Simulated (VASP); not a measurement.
# Co (P-3m1) in VASP: single point with PBEsol

Aim: the single point of Co with PBEsol.

Program: VASP 6.6.1. These are calculated values, not measurements. Logs are shortened: lines on timing, memory, paths and dates and some standing lists are left out, and cuts for length are marked.

**1. The cell of the first run**

It takes space group P-3m1 (No. 164, trigonal). Conventional cell: a = 2.512 Å, b = 2.512 Å, c = 3.983 Å, α = 90.00°, β = 90.00°, γ = 120.00°. Within 3.2 Å of Co (site symmetry 3m) lie 12 Co at 2.40 to 2.53 Å.

**2. Single point, PBEsol, collinear spin, ferromagnetic start**

File INCAR:

```
SYSTEM = Co
ALGO     = Normal         ! electronic algorithm
EDIFF    = 1E-6           ! SCF threshold, eV
ENCUT    = 600            ! plane-wave cutoff, eV
GGA      = PS             ! functional
GGA_COMPAT= .False.      
ISIF     = 2              ! what is computed and relaxed
ISMEAR   = -1             ! smearing method
ISPIN    = 2              ! spin polarisation
LASPH    = .True.         ! aspherical terms in the spheres
LCHARG   = .False.        ! write CHGCAR
LMAXMIX  = 4              ! l up to which the mixer works
LORBIT   = 11             ! projections on sites
LREAL    = .False.        ! projectors in reciprocal space
LWAVE    = .False.        ! write WAVECAR
MAGMOM   = 2.5 2.5        ! initial moments
NBANDS   = 20             ! bands
NELM     = 200            ! most SCF steps
PREC     = Accurate       ! precision mode
SIGMA    = 0.05           ! smearing width, eV
```

File KPOINTS:

```
k-points
0
Gamma
  16 16 9
  0 0 0
```

File POSCAR:

```
Co
1.0
    2.5122336000      0.0000000000      0.0000000000
   -1.2561168000      2.1756612000      0.0000000000
    0.0000000000      0.0000000000      3.9832271346
Co
2
Direct
    0.6666666667      0.3333333333      0.2598600000
    0.3333333333      0.6666666667      0.7401400000
```

Potentials or basis: VASP PAW PBE potentials, release 64 (Co).

Run with:

```
$ cat potpaw_PBE.64/Co/POTCAR > POTCAR
$ mpirun -np 1 vasp_std > vasp.out
```

OUTCAR:

```text
SYSTEM = Co
   EDIFF = 1E-6
   ENCUT = 600
   GGA = PS
   ISIF = 2
   ISMEAR = -1
   ISPIN = 2
   LASPH = .True.
   LORBIT = 11
   LREAL = .False.
   NELM = 200
   PREC = Accurate

 ion  position               nearest neighbor table
   1  0.667  0.333  0.260-   2 2.40   2 2.40   2 2.40   2 2.53   2 2.53   2 2.53
   2  0.333  0.667  0.740-   1 2.40   1 2.40   1 2.40   1 2.53   1 2.53   1 2.53

  LATTYP: Found a hexagonal cell.
 ALAT       =     2.5122336000
 C/A-ratio  =     1.5855321474

  Lattice vectors:

 A1 = (   2.5122336000,   0.0000000000,   0.0000000000)
 A2 = (  -1.2561168000,   2.1756612000,   0.0000000000)
 A3 = (   0.0000000000,   0.0000000000,   3.9832271346)

Analysis of symmetry for initial positions (statically):
=====================================================================
 Subroutine PRICEL returns:
 Original cell was already a primitive cell.

 Routine SETGRP: Setting up the symmetry group for a
 hexagonal supercell.

 Subroutine GETGRP returns: Found 12 space group operations
 (whereof 12 operations were pure point group operations)
 out of a pool of 24 trial point group operations.

The static configuration has the point symmetry D_3d.

Analysis of symmetry for dynamics (positions and initial velocities):
=====================================================================
 Subroutine PRICEL returns:
 Original cell was already a primitive cell.

 Routine SETGRP: Setting up the symmetry group for a
 hexagonal supercell.

 Subroutine GETGRP returns: Found 12 space group operations
 (whereof 12 operations were pure point group operations)
 out of a pool of 24 trial point group operations.

The dynamic configuration has the point symmetry D_3d.

Analysis of structural, dynamic, and magnetic symmetry:
=====================================================================
 Subroutine PRICEL returns:
 Original cell was already a primitive cell.

 Routine SETGRP: Setting up the symmetry group for a
 hexagonal supercell.

 Subroutine GETGRP returns: Found 12 space group operations
 (whereof 12 operations were pure point group operations)
 out of a pool of 24 trial point group operations.

The overall configuration has the point symmetry D_3d.

 Subroutine INISYM returns: Found 12 space group operations
 (whereof 12 operations are pure point group operations),
 and found     1 'primitive' translations

----------------------------------------------------------------------------------------

                                     Primitive cell

  volume of cell :      21.7714

  direct lattice vectors                    reciprocal lattice vectors
     2.512233600  0.000000000  0.000000000     0.398052156  0.229815194  0.000000000
    -1.256116800  2.175661200  0.000000000     0.000000000  0.459630387  0.000000000
     0.000000000  0.000000000  3.983227135     0.000000000  0.000000000  0.251052718

  length of vectors
     2.512233600  2.512236269  3.983227135     0.459630876  0.459630387  0.251052718

  position of ions in fractional coordinates (direct lattice)
     0.666666667  0.333333333  0.259860000
     0.333333333  0.666666667  0.740140000

  ion indices of the primitive-cell ions
   primitive index   ion index
                 1           1
                 2           2

----------------------------------------------------------------------------------------

 KPOINTS: k-points

Automatic generation of k-mesh.
 Grid dimensions read from file:
 generate k-points for:   16   16    9

 Generating k-lattice:

  Cartesian coordinates                     Fractional coordinates (reciprocal lattice)
     0.024878260  0.014363450  0.000000000     0.062500000 -0.000000000  0.000000000
     0.000000000  0.028726899  0.000000000     0.000000000  0.062500000  0.000000000
     0.000000000  0.000000000  0.027894746     0.000000000  0.000000000  0.111111111

  Length of vectors
     0.028726930  0.028726899  0.027894746

  Shift w.r.t. Gamma in fractional coordinates (k-lattice)
     0.000000000  0.000000000  0.000000000

 Subroutine IBZKPT returns following result:
 ===========================================

 Found    234 irreducible k-points:

 Following reciprocal coordinates:
            Coordinates               Weight
  0.000000  0.000000  0.000000      1.000000
  0.062500  0.000000  0.000000      6.000000
  0.125000  0.000000  0.000000      6.000000
  0.187500  0.000000  0.000000      6.000000
  0.250000  0.000000  0.000000      6.000000
  0.312500  0.000000  0.000000      6.000000
[... 16 lines left out ...]
  0.187500  0.187500  0.000000      6.000000
  0.250000  0.187500  0.000000     12.000000
 [... further k-points ...]
   k-points           NKPTS =    234   k-points in BZ     NKDIM =    234   number of bands    NBANDS=     20
   number of dos      NEDOS =    301   number of ions     NIONS =      2
   total plane-waves  NPLWV =  12800
   dimension x,y,z NGX =    20 NGY =   20 NGZ =   32
   dimension x,y,z NGXF=    40 NGYF=   40 NGZF=   64
   ions per type =               2
   NGX,Y,Z   is equivalent  to a cutoff of  13.23, 13.23, 13.36 a.u.
   NGXF,Y,Z  is equivalent  to a cutoff of  26.47, 26.47, 26.71 a.u.
 SYSTEM =  Co
   PREC   = accura    normal or accurate (medium, high low for compatibility)
   ISTART =      0    job   : 0-new  1-cont  2-samecut
   ICHARG =      2    charge: 1-file 2-atom 10-const
   ISPIN  =      2    spin polarized calculation?
   LNONCOLLINEAR =      F non collinear calculations
   LSORBIT =      F    spin-orbit coupling
   LASPH  =      T    aspherical Exc in radial PAW
   ENCUT  =  600.0 eV  44.10 Ry    6.64 a.u.   5.02  5.02  7.96*2*pi/ulx,y,z
   NELM   =    200;   NELMIN=  2; NELMDL= -5     # of ELM steps
   EDIFF  = 0.1E-05   stopping-criterion for ELM
   LREAL  =      F    real-space projection
   EDIFFG = 0.1E-04   stopping-criterion for IOM
   NSW    =      0    number of steps for IOM
   IBRION =     -1    ionic relax: 0-MD 1-quasi-New 2-CG
   NFREE  =      0    steps in history (QN), initial steepest desc. (CG)
   ISIF   =      2    stress and relaxation
   ISYM   =      2    0-nonsym 1-usesym 2-fastsym
   POTIM  = 0.5000    time-step for ionic-motion
   TEBEG  =    0.0;   TEEND  =   0.0 temperature during run
   PSTRESS=    0.0 pullay stress
   NELECT =      18.0000    total number of electrons
   NUPDOWN=      -1.0000    fix difference up-down
   EMIN   =  10.00;   EMAX   =-10.00  energy-range for DOS
   EFERMI =   0.00;   METHOD = LEGACY
   ISMEAR =    -1;   SIGMA  =   0.05  broadening in eV -4-tet -1-fermi 0-gaus
   EFERMI_NEDOS =   21; number of points for ismear=-14 and -15
   IALGO  =     38    algorithm
   IMIX   =      4    mixing-type and parameters
     AMIX     =   0.40;   BMIX     =  1.00
     AMIX_MAG =   1.60;   BMIX_MAG =  1.00
  volume/ion in A,a.u.               =      10.89        73.46
  Fermi-wavevector in a.u.,A,eV,Ry     =   1.536515  2.903593 32.121711  2.360879
  Thomas-Fermi vector in A             =   2.643153
   LORBIT       =     11    0 simple, 1 ext, 2 COOP (PROOUT), +10 PAW based schemes
   GGA     = PS    functional components
   LHFCALC =     F    Hartree Fock is set to
   AEXX    =    0.0000 exact exchange contribution
   IVDW    =     0    specifies the selected vdW correction
   LEPSILON=     F    determine dielectric tensor
   LRPA    =     F    only Hartree local field effects (RPA)
 spin polarized calculation
  energy-cutoff  :      600.00
  volume of cell :       21.77
 maximum number of plane-waves:       744
   NGX =  9   NGY =  9   NGZ = 15

 number of electron      18.0000003 magnetization       3.1676165

 Free energy of the ion-electron system (eV)
  ---------------------------------------------------
  ext. energy  EPLUGINS =         0.00000000
  ---------------------------------------------------
  free energy    TOTEN  =       -15.41313553 eV

  energy without entropy =      -15.39850137  energy(sigma->0) =      -15.40581845

 E-fermi :  10.0327     XC(G=0): -13.5543

 val. band max:       10.0258840920   @ k =   0.4375   0.1250   0.4444
 cond. band min:      10.0436220754   @ k =   0.3125   0.0625   0.4444
 fundamental gap:      0.0177379835
 Fermi energy:        10.0327074239

 spin component 1

 k-point     1 :       0.0000    0.0000    0.0000
  band No.  band energies     occupation
      1       1.0769      1.00000
      2       4.9032      1.00000
      3       7.4346      1.00000
      4       7.4346      1.00000
      5       7.5405      1.00000
      6       7.7481      1.00000
[... 12 lines left out ...]
     19      35.4153      0.00000
     20      35.9844      0.00000
[... 507 lines left out ...]
 k-point    24 :       0.2500    0.1875    0.0000
  band No.  band energies     occupation
      1       4.9785      1.00000
      2       5.8773      1.00000
      3       5.9943      1.00000
      4       6.3373      1.00000
      5       7.1463      1.00000
      6       7.7131      1.00000
[... 12 lines left out ...]
     19      30.6054      0.00000
     20      38.0922      0.00000

 [... further k-points ...]

 spin component 2

 k-point     1 :       0.0000    0.0000    0.0000
  band No.  band energies     occupation
      1       1.1261      1.00000
      2       5.8588      1.00000
      3       9.0351      1.00000
      4       9.0351      1.00000
      5       9.1268      1.00000
      6       9.3684      1.00000
[... 12 lines left out ...]
     19      35.7522      0.00000
     20      35.8248      0.00000
[... 507 lines left out ...]
 k-point    24 :       0.2500    0.1875    0.0000
  band No.  band energies     occupation
      1       5.2848      1.00000
      2       7.1064      1.00000
      3       7.2064      1.00000
      4       7.5170      1.00000
      5       8.6599      1.00000
      6       9.2229      1.00000
[... 12 lines left out ...]
     19      30.9610      0.00000
     20      38.4017      0.00000

 [... further k-points ...]

------------------------ aborting loop because EDIFF is reached ----------------------------------------

  FORCE on cell =-STRESS in cart. coord.  units (eV):
  Direction    XX          YY          ZZ          XY          YZ          ZX
  --------------------------------------------------------------------------------------
  -------------------------------------------------------------------------------------
  Total       -1.7375845     -1.7375894     -0.8595443     -0.0000000     -0.0000000      0.0000000
  in kB     -127.8704408   -127.8708031    -63.2546572     -0.0000000     -0.0000000      0.0000000
  external PRESSURE =    -106.3319670 kB  Pullay stress =       0.0000000 kB

 VOLUME and BASIS-vectors are now :
 -----------------------------------------------------------------------------
  energy-cutoff  :      600.00
  volume of cell :       21.77
      direct lattice vectors                 reciprocal lattice vectors
     2.512233600  0.000000000  0.000000000     0.398052156  0.229815194  0.000000000
    -1.256116800  2.175661200  0.000000000     0.000000000  0.459630387  0.000000000
     0.000000000  0.000000000  3.983227135     0.000000000  0.000000000  0.251052718

 POSITION                                       TOTAL-FORCE (eV/Angst)
 -----------------------------------------------------------------------------------
      1.25612      0.72522      1.03508        -0.000000      0.000000     -0.523667
     -0.00000      1.45044      2.94815         0.000000      0.000000      0.523667
 -----------------------------------------------------------------------------------
    total drift:                                0.000000     -0.000000     -0.000000

  FREE ENERGIE OF THE ION-ELECTRON SYSTEM (eV)
  ---------------------------------------------------
  free  energy   TOTEN  =       -15.4131355332 eV

  energy  without entropy=      -15.3985013736  energy(sigma->0) =      -15.40581845

 total charge

# of ion       s       p       d       tot
------------------------------------------
    1        0.489   0.523   7.261   8.273
    2        0.489   0.523   7.261   8.273
--------------------------------------------------
tot          0.977   1.047  14.521  16.545

 magnetization (x)

# of ion       s       p       d       tot
------------------------------------------
    1       -0.015  -0.053   1.668   1.600
    2       -0.015  -0.053   1.668   1.600
--------------------------------------------------
tot         -0.031  -0.105   3.336   3.200
```

Run time: 2.6 min. Hardware: 1 thread of Oxide Virtual Turin-like, shared host; peak memory 0.25 GiB.

What came out:

- Free energy: -15.4131 eV
- Pressure: -10.6 GPa
- Largest force: 0.524 eV/Å
- Net moment: 3.17 μB per cell
- Site moments: Co +1.60 μB
- Valence electrons inside the program's atomic spheres: Co 8.27

Forces in eV/Å, atoms in the order of the input:
```
Co   0.000  0.000 -0.524
Co   0.000  0.000  0.524
```

Caveat: the stress differs along the axes, from -13 to -6 GPa; the PAW data sets were made with another functional, which shifts forces and pressure a little.
